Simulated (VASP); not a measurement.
# Mn (Im-3m) in VASP: single point with r2SCAN

Aim: the single point of Mn with r2SCAN.

All numbers are computed with VASP 6.6.1; they aren't measurements. Logs are shortened: lines on timing, memory, paths and dates and some standing lists are left out, and cuts for length are marked.

## (1) The cell of the first run

It takes space group Im-3m (No. 229, cubic). The conventional cell has a = 2.930 Å, b = 2.930 Å, c = 2.930 Å, α = 90.00°, β = 90.00°, γ = 90.00°. Mn (site symmetry m-3m) has 14 Mn at 2.54 to 2.93 Å within 3.3 Å.

This isn't the form of Mn at room conditions, which is a 58-atom cubic cell.

## (2) Single point, r2SCAN, collinear spin, ferrimagnetic start

File POSCAR:

```
Mn
1.0
    2.9300000000      0.0000000000      0.0000000000
    0.0000000000      2.9300000000      0.0000000000
    0.0000000000      0.0000000000      2.9300000000
Mn
2
Direct
    0.0000000000      0.0000000000      0.0000000000
    0.5000000000      0.5000000000      0.5000000000
```

File INCAR.step1:

```
PREC = Accurate ; ENCUT = 550
ISMEAR = -1 ; SIGMA = 0.1
LREAL = False ; LASPH = True
NELM = 200 ; ISPIN = 2
MAGMOM = 3.3 -1.3 ; LMAXMIX = 4
NBANDS = 24 ; GGA = PE
ALGO = Normal ; EDIFF = 1E-5
LWAVE = True ; LCHARG = False
GGA_COMPAT = False
```

File INCAR.step2:

```
PREC = Accurate ; ENCUT = 550
EDIFF = 1E-6 ; ISMEAR = -1
SIGMA = 0.1 ; LREAL = False
LASPH = True ; NELM = 200
ALGO = Normal ; ISIF = 2
LWAVE = False ; LCHARG = True
ISPIN = 2 ; MAGMOM = 3.3 -1.3
LORBIT = 11 ; LMAXMIX = 4
METAGGA = R2SCAN ; LMIXTAU = True
LELF = True ; LVHAR = True
NBANDS = 24 ; ISTART = 1
GGA_COMPAT = False
```

File KPOINTS:

```
Automatic mesh
0
Gamma
  6 6 6
```

Potentials or basis: VASP PAW PBE potentials, release 64 (Mn_pv).

Command:

```
> cat potpaw_PBE.64/Mn_pv/POTCAR > POTCAR
> cp INCAR.step1 INCAR
> mpirun -np 1 vasp_std > vasp.out
> cp INCAR.step2 INCAR
> mpirun -np 1 vasp_std > vasp.out
```

OUTCAR:

```text
PREC = Accurate
   ENCUT = 550
   EDIFF = 1E-6
   ISMEAR = -1
   LREAL = False
   LASPH = True
   NELM = 200
   ISIF = 2
   ISPIN = 2
   LORBIT = 11
   METAGGA = R2SCAN
   ISTART = 1

 ion  position               nearest neighbor table
   1  0.000  0.000  0.000-   2 2.54   2 2.54   2 2.54   2 2.54   2 2.54   2 2.54   2 2.54   2 2.54

   2  0.500  0.500  0.500-   1 2.54   1 2.54   1 2.54   1 2.54   1 2.54   1 2.54   1 2.54   1 2.54

  LATTYP: Found a simple cubic cell.
 ALAT       =     2.9300000000

  Lattice vectors:

 A1 = (   2.9300000000,   0.0000000000,   0.0000000000)
 A2 = (   0.0000000000,   2.9300000000,   0.0000000000)
 A3 = (   0.0000000000,   0.0000000000,   2.9300000000)

Analysis of symmetry for initial positions (statically):
=====================================================================
 Subroutine PRICEL returns following result:

  LATTYP: Found a body centered cubic cell.
 ALAT       =     2.9300000000

  Lattice vectors:

 A1 = (   1.4650000000,   1.4650000000,  -1.4650000000)
 A2 = (  -1.4650000000,   1.4650000000,   1.4650000000)
 A3 = (   1.4650000000,  -1.4650000000,   1.4650000000)

   2 primitive cells build up your supercell.

 Routine SETGRP: Setting up the symmetry group for a
 simple cubic supercell.

 Subroutine GETGRP returns: Found 48 space group operations
 (whereof 48 operations were pure point group operations)
 out of a pool of 48 trial point group operations.

The static configuration has the point symmetry O_h .

Analysis of symmetry for dynamics (positions and initial velocities):
=====================================================================
 Subroutine PRICEL returns following result:

  LATTYP: Found a body centered cubic cell.
 ALAT       =     2.9300000000

  Lattice vectors:

 A1 = (   1.4650000000,   1.4650000000,  -1.4650000000)
 A2 = (  -1.4650000000,   1.4650000000,   1.4650000000)
 A3 = (   1.4650000000,  -1.4650000000,   1.4650000000)

   2 primitive cells build up your supercell.

 Routine SETGRP: Setting up the symmetry group for a
 simple cubic supercell.

 Subroutine GETGRP returns: Found 48 space group operations
 (whereof 48 operations were pure point group operations)
 out of a pool of 48 trial point group operations.

The dynamic configuration has the point symmetry O_h .

Analysis of structural, dynamic, and magnetic symmetry:
=====================================================================
 Subroutine PRICEL returns:
 Original cell was already a primitive cell.

 Routine SETGRP: Setting up the symmetry group for a
 simple cubic supercell.

 Subroutine GETGRP returns: Found 48 space group operations
 (whereof 48 operations were pure point group operations)
 out of a pool of 48 trial point group operations.

The overall configuration has the point symmetry O_h .

 Subroutine INISYM returns: Found 48 space group operations
 (whereof 48 operations are pure point group operations),
 and found     1 'primitive' translations

----------------------------------------------------------------------------------------

                                     Primitive cell

  volume of cell :      25.1538

  direct lattice vectors                    reciprocal lattice vectors
     2.930000000  0.000000000  0.000000000     0.341296928  0.000000000  0.000000000
     0.000000000  2.930000000  0.000000000     0.000000000  0.341296928  0.000000000
     0.000000000  0.000000000  2.930000000     0.000000000  0.000000000  0.341296928

  length of vectors
     2.930000000  2.930000000  2.930000000     0.341296928  0.341296928  0.341296928

  position of ions in fractional coordinates (direct lattice)
     0.000000000  0.000000000  0.000000000
     0.500000000  0.500000000  0.500000000

  ion indices of the primitive-cell ions
   primitive index   ion index
                 1           1
                 2           2

----------------------------------------------------------------------------------------

 KPOINTS: Automatic mesh

Automatic generation of k-mesh.
 Grid dimensions read from file:
 generate k-points for:    6    6    6

 Generating k-lattice:

  Cartesian coordinates                     Fractional coordinates (reciprocal lattice)
     0.056882821  0.000000000  0.000000000     0.166666667  0.000000000  0.000000000
     0.000000000  0.056882821  0.000000000     0.000000000  0.166666667  0.000000000
     0.000000000  0.000000000  0.056882821     0.000000000  0.000000000  0.166666667

  Length of vectors
     0.056882821  0.056882821  0.056882821

  Shift w.r.t. Gamma in fractional coordinates (k-lattice)
     0.000000000  0.000000000  0.000000000

 Subroutine IBZKPT returns following result:
 ===========================================

 Found     20 irreducible k-points:

 Following reciprocal coordinates:
            Coordinates               Weight
  0.000000  0.000000  0.000000      1.000000
  0.166667  0.000000  0.000000      6.000000
  0.333333  0.000000  0.000000      6.000000
  0.500000  0.000000  0.000000      3.000000
  0.166667  0.166667  0.000000     12.000000
  0.333333  0.166667  0.000000     24.000000
[... 12 lines left out ...]
  0.500000  0.500000  0.333333      6.000000
  0.500000  0.500000  0.500000      1.000000
   k-points           NKPTS =     20   k-points in BZ     NKDIM =     20   number of bands    NBANDS=     24
   number of dos      NEDOS =    301   number of ions     NIONS =      2
   total plane-waves  NPLWV =  13824
   dimension x,y,z NGX =    24 NGY =   24 NGZ =   24
   dimension x,y,z NGXF=    48 NGYF=   48 NGZF=   48
   ions per type =               2
   NGX,Y,Z   is equivalent  to a cutoff of  13.62, 13.62, 13.62 a.u.
   NGXF,Y,Z  is equivalent  to a cutoff of  27.23, 27.23, 27.23 a.u.
 SYSTEM =  unknown system
   PREC   = accura    normal or accurate (medium, high low for compatibility)
   ISTART =      1    job   : 0-new  1-cont  2-samecut
   ICHARG =      0    charge: 1-file 2-atom 10-const
   ISPIN  =      2    spin polarized calculation?
   LNONCOLLINEAR =      F non collinear calculations
   LSORBIT =      F    spin-orbit coupling
   LASPH  =      T    aspherical Exc in radial PAW
   ENCUT  =  550.0 eV  40.42 Ry    6.36 a.u.   5.60  5.60  5.60*2*pi/ulx,y,z
   NELM   =    200;   NELMIN=  2; NELMDL=  0     # of ELM steps
   EDIFF  = 0.1E-05   stopping-criterion for ELM
   LREAL  =      F    real-space projection
[... 7 lines left out ...]
   TEBEG  =    0.0;   TEEND  =   0.0 temperature during run
   PSTRESS=    0.0 pullay stress
   NELECT =      26.0000    total number of electrons
   NUPDOWN=      -1.0000    fix difference up-down
   EMIN   =  10.00;   EMAX   =-10.00  energy-range for DOS
   EFERMI =   0.00;   METHOD = LEGACY
   ISMEAR =    -1;   SIGMA  =   0.10  broadening in eV -4-tet -1-fermi 0-gaus
   EFERMI_NEDOS =   21; number of points for ismear=-14 and -15
   IALGO  =     38    algorithm
   IMIX   =      4    mixing-type and parameters
     AMIX     =   0.40;   BMIX     =  1.00
     AMIX_MAG =   1.60;   BMIX_MAG =  1.00
  volume/ion in A,a.u.               =      12.58        84.87
  Fermi-wavevector in a.u.,A,eV,Ry     =   1.655255  3.127979 37.278197  2.739870
  Thomas-Fermi vector in A             =   2.743383
   LORBIT       =     11    0 simple, 1 ext, 2 COOP (PROOUT), +10 PAW based schemes
   METAGGA = R2SCAN    functional components
   LHFCALC =     F    Hartree Fock is set to
   AEXX    =    0.0000 exact exchange contribution
   IVDW    =     0    specifies the selected vdW correction
   LEPSILON=     F    determine dielectric tensor
   LRPA    =     F    only Hartree local field effects (RPA)
 spin polarized calculation
  energy-cutoff  :      550.00
  volume of cell :       25.15
 maximum number of plane-waves:       756
 NGX is ok and might be reduce to    24

 number of electron      25.9999984 magnetization       2.0218121

 Free energy of the ion-electron system (eV)
  ---------------------------------------------------
  ext. energy  EPLUGINS =         0.00000000
  ---------------------------------------------------
  free energy    TOTEN  =       -29.33663941 eV

  energy without entropy =      -29.30312369  energy(sigma->0) =      -29.31988155

 E-fermi :   9.0587     XC(G=0): -14.2170

 val. band max:        9.0448236236   @ k =   0.5000   0.5000   0.0000
 cond. band min:       9.0639511194   @ k =   0.5000   0.5000   0.1667
 fundamental gap:      0.0191274958
 Fermi energy:         9.0586801686

 spin component 1

 k-point     1 :       0.0000    0.0000    0.0000
  band No.  band energies     occupation
      1     -43.1240      1.00000
      2     -43.1239      1.00000
      3     -43.1239      1.00000
      4     -39.6410      1.00000
      5     -39.6403      1.00000
      6     -39.6403      1.00000
[... 16 lines left out ...]
     23      29.3927      0.00000
     24      31.8149      0.00000
[... 489 lines left out ...]
      1     -43.1764      1.00000
      2     -43.1764      1.00000
      3     -43.1764      1.00000
      4     -39.7178      1.00000
      5     -39.7172      1.00000
      6     -39.7171      1.00000
[... 16 lines left out ...]
     23      18.8043      0.00000
     24      20.4592      0.00000
 Fermi energy:         9.0586801686

 spin component 2

 k-point     1 :       0.0000    0.0000    0.0000
  band No.  band energies     occupation
      1     -41.7679      1.00000
      2     -41.7679      1.00000
      3     -41.7679      1.00000
      4     -37.9999      1.00000
      5     -37.9999      1.00000
      6     -37.9999      1.00000
[... 16 lines left out ...]
     23      30.8467      0.00000
     24      31.8489      0.00000
[... 490 lines left out ...]
      2     -41.8244      1.00000
      3     -41.8244      1.00000
      4     -38.0821      1.00000
      5     -38.0821      1.00000
      6     -38.0821      1.00000
[... 16 lines left out ...]
     23      19.3839      0.00000
     24      21.1619      0.00000

------------------------ aborting loop because EDIFF is reached ----------------------------------------

  FORCE on cell =-STRESS in cart. coord.  units (eV):
  Direction    XX          YY          ZZ          XY          YZ          ZX
  --------------------------------------------------------------------------------------
  -------------------------------------------------------------------------------------
  Total        0.3087404      0.3087404      0.3087404     -0.0000000      0.0000000     -0.0000000
  in kB       19.6653246     19.6653246     19.6653246     -0.0000000      0.0000000     -0.0000000
  external PRESSURE =      19.6653246 kB  Pullay stress =       0.0000000 kB

 VOLUME and BASIS-vectors are now :
 -----------------------------------------------------------------------------
  energy-cutoff  :      550.00
  volume of cell :       25.15
      direct lattice vectors                 reciprocal lattice vectors
     2.930000000  0.000000000  0.000000000     0.341296928  0.000000000  0.000000000
     0.000000000  2.930000000  0.000000000     0.000000000  0.341296928  0.000000000
     0.000000000  0.000000000  2.930000000     0.000000000  0.000000000  0.341296928

 POSITION                                       TOTAL-FORCE (eV/Angst)
 -----------------------------------------------------------------------------------
      0.00000      0.00000      0.00000         0.000000      0.000000      0.000000
      1.46500      1.46500      1.46500         0.000000      0.000000      0.000000
 -----------------------------------------------------------------------------------
    total drift:                                0.000000      0.000000     -0.000000

  FREE ENERGIE OF THE ION-ELECTRON SYSTEM (eV)
  ---------------------------------------------------
  free  energy   TOTEN  =       -29.3366394128 eV

  energy  without entropy=      -29.3031236908  energy(sigma->0) =      -29.31988155

 total charge

# of ion       s       p       d       tot
------------------------------------------
    1        0.427   6.328   4.948  11.703
    2        0.388   6.346   5.037  11.772
--------------------------------------------------
tot          0.814  12.674   9.986  23.474

 magnetization (x)

# of ion       s       p       d       tot
------------------------------------------
    1        0.050   0.015   3.587   3.652
    2       -0.041  -0.053  -1.527  -1.622
--------------------------------------------------
tot          0.009  -0.039   2.060   2.030
```

Run time: 2.4 min. Hardware: 1 thread of AMD EPYC 7R43 (Zen 3), shared host; peak memory 0.13 GiB.

Results:

| Quantity | Value |
| --- | --- |
| Free energy | -29.3366 eV |
| Pressure | 2.0 GPa |
| Band gap on the k mesh | zero (filled and empty bands touch) |
| Net moment | 2.02 μB per cell |
| Site moments | Mn +3.65, -1.62 μB |
| Valence electrons inside the program's atomic spheres | Mn 11.70, 11.77 |

Caveat: the PAW data sets were made with another functional, which shifts forces and pressure a little.
